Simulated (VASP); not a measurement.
Runs of VASP 6.6.1 on CdTe. The structure is that of space group F-43m (No. 216), or close to it. The cells are those of the table. 

```csv
level,spin,cell,k mesh,smearing,gap on the mesh (eV),pressure (GPa),moment (μB)
r2SCAN,"non-collinear, zero start, SOC","a = 4.546 Å, angles 60.0°, 2 atoms",6 × 6 × 6,fermi-dirac 0.02 eV,-,2.9,0.00
PBE,off,"a = 4.731 Å, angles 60.0°, 2 atoms",4 × 4 × 4,gaussian 0.01 eV,0.47,-0.8,-
r2SCAN,"non-collinear, zero start, SOC","a = 4.499 Å, angles 60.0°, 2 atoms",6 × 6 × 6,fermi-dirac 0.02 eV,-,4.7,0.00
r2SCAN,"non-collinear, zero start, SOC","a = 4.453 Å, angles 60.0°, 2 atoms",6 × 6 × 6,fermi-dirac 0.02 eV,-,6.7,0.00
r2SCAN,"non-collinear, zero start, SOC","a = 4.592 Å, angles 60.0°, 2 atoms",6 × 6 × 6,fermi-dirac 0.02 eV,-,1.4,0.00
PBE,off,"a = 4.824 Å, angles 60.0°, 2 atoms",4 × 4 × 4,gaussian 0.01 eV,0.31,(b),-
PBE,off,"a = 4.778 Å, angles 60.0°, 2 atoms",4 × 4 × 4,gaussian 0.01 eV,(c),-1.6,-
r2SCAN,"non-collinear, zero start, SOC","a = 4.639 Å, angles 60.0°, 2 atoms",6 × 6 × 6,fermi-dirac 0.02 eV,-,(a),0.00
```

Alike in all rows: task single point; potentials or basis VASP PAW PBE potentials, release 64 (Cd, Te); cutoff (eV) 520.

Q: Fill in the values left out.

A: (a) 0.1; (b) -2.4; (c) 0.39.

Caveats: the PAW data sets were made with another functional, which shifts forces and pressure a little (at least some runs); semilocal functionals underestimate gaps, and a narrow one can read as zero (at least some runs); spin-orbit coupling is left out, which moves the levels of the heavy elements (at least some runs); the cell stands under pressure (at least some runs).

A k mesh can miss the band edges, and rows without SOC leave out spin-orbit coupling on Cd, Te.

Wall-clock times with 2 atoms in the input: PBE single point (3 runs), 9.3 to 10 s each; r2SCAN single point with spin-orbit coupling (5 runs), 7.1 to 8.8 min each. They ran on one MPI rank of Intel Xeon Platinum 8375C (Ice Lake). Launch command of the longest: `mpirun -np 1 vasp_ncl > vasp.out`. This isn't a like-for-like benchmark. The hosts were shared with other jobs.
